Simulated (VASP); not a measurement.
Write the native input for VASP 6.6.1 that does the following.

```yaml
Task: electric field gradients
Functional: PBE
Potentials_or_basis: VASP PAW PBE potentials, release 64 (P)
Cutoff: 400 eV
k_mesh: 8 × 8 × 8
Occupations: fermi-dirac, width 0.03 eV
Spin: no spin polarisation
Dipole_correction: no
Further_INCAR_settings: ALGO = Normal; EDIFF = 1e-08; NBANDS = 8
```

The structure of P lies in POSCAR:

```
P
1.0
    4.2729048574      0.0000000000      0.0000000000
    0.0000000000      4.2729048574      0.0000000000
    0.0000000000      0.0000000000      4.3780000000
P
1
Direct
    0.0000000000      0.0000000000      0.0000000000
```

One way to write it, as run:

INCAR

```
PREC = Accurate ; ENCUT = 400
EDIFF = 1E-8 ; ISMEAR = -1
SIGMA = 0.03 ; LREAL = False
LASPH = True ; NELM = 120
ALGO = Normal ; ISIF = 2
LWAVE = False ; LCHARG = False
GGA = PE ; LEFG = True
NBANDS = 8 ; GGA_COMPAT = False
```

KPOINTS

```
Automatic mesh
0
Gamma
  8 8 8
```

Potentials or basis: VASP PAW PBE potentials, release 64 (P).

Run with:

```bash
$ cat potpaw_PBE.64/P/POTCAR > POTCAR
$ mpirun -np 1 vasp_std > vasp.out
```

Results of the run:

```yaml
Pressure: -3.6 GPa
Band_gap_on_the_k_mesh: zero (an odd number of electrons rules out a gap without spin polarisation)
Largest_electric_field_gradient_by_atom: P -0.6 V/Å²
```

Caveat: the cell stands under tension; the nearest neighbours stand farther apart than a usual bond; without QUAD_EFG the Cq values of the log hold for a quadrupole moment of 1 mb, not for the nuclei; an odd number of electrons without spin polarisation forces a metal; a magnetic or distorted state may lie lower.

It took 19 s on 1 thread of AMD EPYC 7R13 Processor (Zen 3) (shared host), peak memory 0.14 GiB.
